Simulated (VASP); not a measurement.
# Rh (P6_3/mmc) in VASP: notebook

Rh is run at these levels: PBE; tasks: single point.

Everything below comes from runs of VASP 6.6.1. Logs are shortened: lines on timing, memory, paths and dates and some standing lists are left out, and cuts for length are marked.

## (1) The cell of the first run

It takes space group P6_3/mmc (No. 194, hexagonal). The conventional cell has a = 2.752 Å, b = 2.752 Å, c = 4.525 Å, α = 90.00°, β = 90.00°, γ = 120.00°. Within 3.6 Å of Rh (site symmetry -6m2) lie 12 Rh at 2.75 to 2.76 Å.

This isn't the form of Rh at room conditions, which is fcc.

## (2) Single point, PBE

File INCAR:

```
ALGO = Fast
EDIFF = 1E-7
ENCUT = 520
GGA = PE
ISIF = 2
ISMEAR = 0
LASPH = True
LCHARG = False
LREAL = False
LWAVE = False
NBANDS = 22
NELM = 80
PREC = Accurate
SIGMA = 0.15
```

File KPOINTS:

```
k-points
0
Gamma
  18 18 10
```

File POSCAR:

```
Rh
1.0
    2.7521000000      0.0000000000      0.0000000000
   -1.3760500000      2.3833885137      0.0000000000
    0.0000000000      0.0000000000      4.5254000000
Rh
2
Direct
    0.6666666667      0.3333333333      0.7500000000
    0.3333333333      0.6666666667      0.2500000000
```

Potentials or basis: VASP PAW PBE potentials, release 64 (Rh_pv).

On the command line:

```bash
> cat potpaw_PBE.64/Rh_pv/POTCAR > POTCAR
> mpirun -np 1 vasp_std > vasp.out
```

OUTCAR:

```text
EDIFF = 1E-7
   ENCUT = 520
   GGA = PE
   ISIF = 2
   ISMEAR = 0
   LASPH = True
   LREAL = False
   NELM = 80
   PREC = Accurate

 ion  position               nearest neighbor table
   1  0.667  0.333  0.750-   2 2.76   2 2.76   2 2.76   2 2.76   2 2.76   2 2.76
   2  0.333  0.667  0.250-   1 2.76   1 2.76   1 2.76   1 2.76   1 2.76   1 2.76

  LATTYP: Found a hexagonal cell.
 ALAT       =     2.7521000000
 C/A-ratio  =     1.6443443189

  Lattice vectors:

 A1 = (   2.7521000000,   0.0000000000,   0.0000000000)
 A2 = (  -1.3760500000,   2.3833885137,   0.0000000000)
 A3 = (   0.0000000000,   0.0000000000,   4.5254000000)

Analysis of symmetry for initial positions (statically):
=====================================================================
 Subroutine PRICEL returns:
 Original cell was already a primitive cell.

 Routine SETGRP: Setting up the symmetry group for a
 hexagonal supercell.

 Subroutine GETGRP returns: Found 24 space group operations
 (whereof 12 operations were pure point group operations)
 out of a pool of 24 trial point group operations.

The static configuration has the point symmetry D_3d.
 The point group associated with its full space group is D_6h.

Analysis of symmetry for dynamics (positions and initial velocities):
=====================================================================
 Subroutine PRICEL returns:
 Original cell was already a primitive cell.

 Routine SETGRP: Setting up the symmetry group for a
 hexagonal supercell.

 Subroutine GETGRP returns: Found 24 space group operations
 (whereof 12 operations were pure point group operations)
 out of a pool of 24 trial point group operations.

The dynamic configuration has the point symmetry D_3d.
 The point group associated with its full space group is D_6h.

 Subroutine INISYM returns: Found 24 space group operations
 (whereof 12 operations are pure point group operations),
 and found     1 'primitive' translations

----------------------------------------------------------------------------------------

                                     Primitive cell

  volume of cell :      29.6836

  direct lattice vectors                    reciprocal lattice vectors
     2.752100000  0.000000000  0.000000000     0.363358890  0.209785353  0.000000000
    -1.376050000  2.383388514  0.000000000     0.000000000  0.419570705  0.000000000
     0.000000000  0.000000000  4.525400000     0.000000000  0.000000000  0.220974941

  length of vectors
     2.752100000  2.752100000  4.525400000     0.419570705  0.419570705  0.220974941

  position of ions in fractional coordinates (direct lattice)
     0.666666667  0.333333333  0.750000000
     0.333333333  0.666666667  0.250000000

  ion indices of the primitive-cell ions
   primitive index   ion index
                 1           1
                 2           2

----------------------------------------------------------------------------------------

 KPOINTS: k-points

Automatic generation of k-mesh.
 Grid dimensions read from file:
 generate k-points for:   18   18   10

 Generating k-lattice:

  Cartesian coordinates                     Fractional coordinates (reciprocal lattice)
     0.020186605  0.011654742  0.000000000     0.055555556  0.000000000  0.000000000
     0.000000000  0.023309484  0.000000000     0.000000000  0.055555556  0.000000000
     0.000000000  0.000000000  0.022097494     0.000000000  0.000000000  0.100000000

  Length of vectors
     0.023309484  0.023309484  0.022097494

  Shift w.r.t. Gamma in fractional coordinates (k-lattice)
     0.000000000  0.000000000  0.000000000

 Subroutine IBZKPT returns following result:
 ===========================================

 Found    222 irreducible k-points:

 Following reciprocal coordinates:
            Coordinates               Weight
  0.000000  0.000000  0.000000      1.000000
  0.055556  0.000000  0.000000      6.000000
  0.111111  0.000000  0.000000      6.000000
  0.166667  0.000000  0.000000      6.000000
  0.222222  0.000000  0.000000      6.000000
  0.277778  0.000000  0.000000      6.000000
[... 16 lines left out ...]
  0.333333  0.111111  0.000000     12.000000
  0.388889  0.111111  0.000000     12.000000
 [... further k-points ...]
   k-points           NKPTS =    222   k-points in BZ     NKDIM =    222   number of bands    NBANDS=     22
   number of dos      NEDOS =    301   number of ions     NIONS =      2
   total plane-waves  NPLWV =  14400
   dimension x,y,z NGX =    20 NGY =   20 NGZ =   36
   dimension x,y,z NGXF=    40 NGYF=   40 NGZF=   72
   ions per type =               2
   NGX,Y,Z   is equivalent  to a cutoff of  12.08, 12.08, 13.23 a.u.
   NGXF,Y,Z  is equivalent  to a cutoff of  24.16, 24.16, 26.45 a.u.
 SYSTEM =  unknown system
   PREC   = accura    normal or accurate (medium, high low for compatibility)
   ISTART =      0    job   : 0-new  1-cont  2-samecut
   ICHARG =      2    charge: 1-file 2-atom 10-const
   ISPIN  =      1    spin polarized calculation?
   LNONCOLLINEAR =      F non collinear calculations
   LSORBIT =      F    spin-orbit coupling
   LASPH  =      T    aspherical Exc in radial PAW
   ENCUT  =  520.0 eV  38.22 Ry    6.18 a.u.   5.12  5.12  8.41*2*pi/ulx,y,z
   NELM   =     80;   NELMIN=  2; NELMDL= -5     # of ELM steps
   EDIFF  = 0.1E-06   stopping-criterion for ELM
   LREAL  =      F    real-space projection
   EDIFFG = 0.1E-05   stopping-criterion for IOM
   NSW    =      0    number of steps for IOM
   IBRION =     -1    ionic relax: 0-MD 1-quasi-New 2-CG
   NFREE  =      0    steps in history (QN), initial steepest desc. (CG)
   ISIF   =      2    stress and relaxation
   ISYM   =      2    0-nonsym 1-usesym 2-fastsym
   POTIM  = 0.5000    time-step for ionic-motion
   TEBEG  =    0.0;   TEEND  =   0.0 temperature during run
   PSTRESS=    0.0 pullay stress
   NELECT =      30.0000    total number of electrons
   NUPDOWN=      -1.0000    fix difference up-down
   EMIN   =  10.00;   EMAX   =-10.00  energy-range for DOS
   EFERMI =   0.00;   METHOD = LEGACY
   ISMEAR =     0;   SIGMA  =   0.15  broadening in eV -4-tet -1-fermi 0-gaus
   EFERMI_NEDOS =   21; number of points for ismear=-14 and -15
   IALGO  =     68    algorithm
   IMIX   =      4    mixing-type and parameters
     AMIX     =   0.40;   BMIX     =  1.00
     AMIX_MAG =   1.60;   BMIX_MAG =  1.00
  volume/ion in A,a.u.               =      14.84       100.16
  Fermi-wavevector in a.u.,A,eV,Ry     =   1.642895  3.104622 36.723556  2.699105
  Thomas-Fermi vector in A             =   2.733121
   LORBIT       =      0    0 simple, 1 ext, 2 COOP (PROOUT), +10 PAW based schemes
   GGA     = PE    functional components
   LHFCALC =     F    Hartree Fock is set to
   AEXX    =    0.0000 exact exchange contribution
   IVDW    =     0    specifies the selected vdW correction
   LEPSILON=     F    determine dielectric tensor
   LRPA    =     F    only Hartree local field effects (RPA)
 non-spin polarized calculation
 RMM-DIIS sequential band-by-band and
 Gauss-broadening in eV      SIGMA  =   0.15
  energy-cutoff  :      520.00
  volume of cell :       29.68
 maximum number of plane-waves:       820
   NGX = 11   NGY = 11   NGZ = 17

 number of electron      30.0000001 magnetization

 Free energy of the ion-electron system (eV)
  ---------------------------------------------------
  ext. energy  EPLUGINS =         0.00000000
  ---------------------------------------------------
  free energy    TOTEN  =       -14.40122545 eV

  energy without entropy =      -14.35885609  energy(sigma->0) =      -14.38004077

 E-fermi :  10.6238     XC(G=0): -13.5419

 val. band max:       10.6236926678   @ k =   0.2222   0.1111   0.4000
 cond. band min:      10.6239800108   @ k =   0.2778   0.0000   0.4000
 fundamental gap:      0.0002873429
 Fermi energy:        10.6238387818

 k-point     1 :       0.0000    0.0000    0.0000
  band No.  band energies     occupation
      1     -36.2340      2.00000
      2     -35.7473      2.00000
      3     -35.7473      2.00000
      4     -35.6843      2.00000
      5     -35.6716      2.00000
      6     -35.6716      2.00000
[... 14 lines left out ...]
     21      28.4266      0.00000
     22      29.1680      0.00000

 k-point     2 :       0.0556    0.0000    0.0000
  band No.  band energies     occupation
      1     -36.2285      2.00000
      2     -35.7605      2.00000
      3     -35.7515      2.00000
      4     -35.6863      2.00000
      5     -35.6853      2.00000
      6     -35.6738      2.00000
[... 14 lines left out ...]
     21      28.5501      0.00000
     22      29.2261      0.00000

 k-point     3 :       0.1111    0.0000    0.0000
  band No.  band energies     occupation
      1     -36.2125      2.00000
      2     -35.7986      2.00000
      3     -35.7634      2.00000
      4     -35.7244      2.00000
      5     -35.6925      2.00000
      6     -35.6805      2.00000
[... 14 lines left out ...]
     21      28.8800      0.00000
     22      29.0859      0.00000

 k-point     4 :       0.1667    0.0000    0.0000
  band No.  band energies     occupation
      1     -36.1871      2.00000
      2     -35.8569      2.00000
      3     -35.7837      2.00000
      4     -35.7813      2.00000
      5     -35.7029      2.00000
      6     -35.6909      2.00000
[... 14 lines left out ...]
     21      28.9222      0.00000
     22      29.1653      0.00000

 k-point     5 :       0.2222    0.0000    0.0000
  band No.  band energies     occupation
      1     -36.1538      2.00000
      2     -35.9286      2.00000
      3     -35.8554      2.00000
      4     -35.8029      2.00000
      5     -35.7176      2.00000
      6     -35.7041      2.00000
[... 14 lines left out ...]
     21      27.7823      0.00000
     22      28.2891      0.00000

 k-point     6 :       0.2778    0.0000    0.0000
  band No.  band energies     occupation
      1     -36.1152      2.00000
      2     -36.0050      2.00000
      3     -35.9304      2.00000
      4     -35.8254      2.00000
      5     -35.7365      2.00000
      6     -35.7184      2.00000
[... 14 lines left out ...]
     21      26.4765      0.00000
     22      27.1990      0.00000

 k-point     7 :       0.3333    0.0000    0.0000
  band No.  band energies     occupation
      1     -36.0767      2.00000
      2     -36.0741      2.00000
      3     -35.9996      2.00000
      4     -35.8462      2.00000
      5     -35.7589      2.00000
      6     -35.7321      2.00000
[... 324 lines left out ...]
      6     -35.7240      2.00000
[... 14 lines left out ...]
     21      25.6116      0.00000
     22      28.1448      0.00000

 k-point    21 :       0.2222    0.1111    0.0000
  band No.  band energies     occupation
      1     -36.1025      2.00000
      2     -36.0040      2.00000
      3     -35.9580      2.00000
      4     -35.8311      2.00000
      5     -35.7442      2.00000
      6     -35.7431      2.00000
[... 14 lines left out ...]
     21      24.6372      0.00000
     22      27.2044      0.00000

 k-point    22 :       0.2778    0.1111    0.0000
  band No.  band energies     occupation
      1     -36.0698      2.00000
      2     -36.0623      2.00000
      3     -36.0101      2.00000
      4     -35.8611      2.00000
      5     -35.7658      2.00000
      6     -35.7615      2.00000
[... 14 lines left out ...]
     21      23.6779      0.00000
     22      26.3569      0.00000

 k-point    23 :       0.3333    0.1111    0.0000
  band No.  band energies     occupation
      1     -36.1237      2.00000
      2     -36.0520      2.00000
      3     -36.0234      2.00000
      4     -35.8853      2.00000
      5     -35.7904      2.00000
      6     -35.7754      2.00000
[... 14 lines left out ...]
     21      22.8465      0.00000
     22      25.5788      0.00000

 k-point    24 :       0.3889    0.1111    0.0000
  band No.  band energies     occupation
      1     -36.1588      2.00000
      2     -36.0792      2.00000
      3     -35.9921      2.00000
      4     -35.9010      2.00000
      5     -35.8123      2.00000
      6     -35.7845      2.00000
[... 14 lines left out ...]
     21      22.2622      0.00000
     22      24.8952      0.00000

 [... further k-points ...]

------------------------ aborting loop because EDIFF is reached ----------------------------------------

  FORCE on cell =-STRESS in cart. coord.  units (eV):
  Direction    XX          YY          ZZ          XY          YZ          ZX
  --------------------------------------------------------------------------------------
  -------------------------------------------------------------------------------------
  Total       -1.8179634     -1.8179634     -2.6292148      0.0000000      0.0000000      0.0000000
  in kB      -98.1250034    -98.1250034   -141.9124904      0.0000000      0.0000000      0.0000000
  external PRESSURE =    -112.7208324 kB  Pullay stress =       0.0000000 kB

 VOLUME and BASIS-vectors are now :
 -----------------------------------------------------------------------------
  energy-cutoff  :      520.00
  volume of cell :       29.68
      direct lattice vectors                 reciprocal lattice vectors
     2.752100000  0.000000000  0.000000000     0.363358890  0.209785353  0.000000000
    -1.376050000  2.383388514  0.000000000     0.000000000  0.419570705  0.000000000
     0.000000000  0.000000000  4.525400000     0.000000000  0.000000000  0.220974941

 POSITION                                       TOTAL-FORCE (eV/Angst)
 -----------------------------------------------------------------------------------
      1.37605      0.79446      3.39405        -0.000000     -0.000000      0.000000
     -0.00000      1.58893      1.13135         0.000000      0.000000      0.000000
 -----------------------------------------------------------------------------------
    total drift:                               -0.000000      0.000000     -0.000000

  FREE ENERGIE OF THE ION-ELECTRON SYSTEM (eV)
  ---------------------------------------------------
  free  energy   TOTEN  =       -14.4012254489 eV

  energy  without entropy=      -14.3588560943  energy(sigma->0) =      -14.38004077
```

Run time: 57 s. Hardware: 1 thread of Intel Xeon 6975P-C (Granite Rapids), shared host; peak memory 0.23 GiB.

What came out:

```yaml
Free_energy: -14.4012 eV
Pressure: -11.3 GPa
Band_gap_on_the_k_mesh: zero (bands 15 and 16 overlap by 2.17 eV)
```

Caveat: the cell stands under tension.

(Continued in part 2 of 2.)
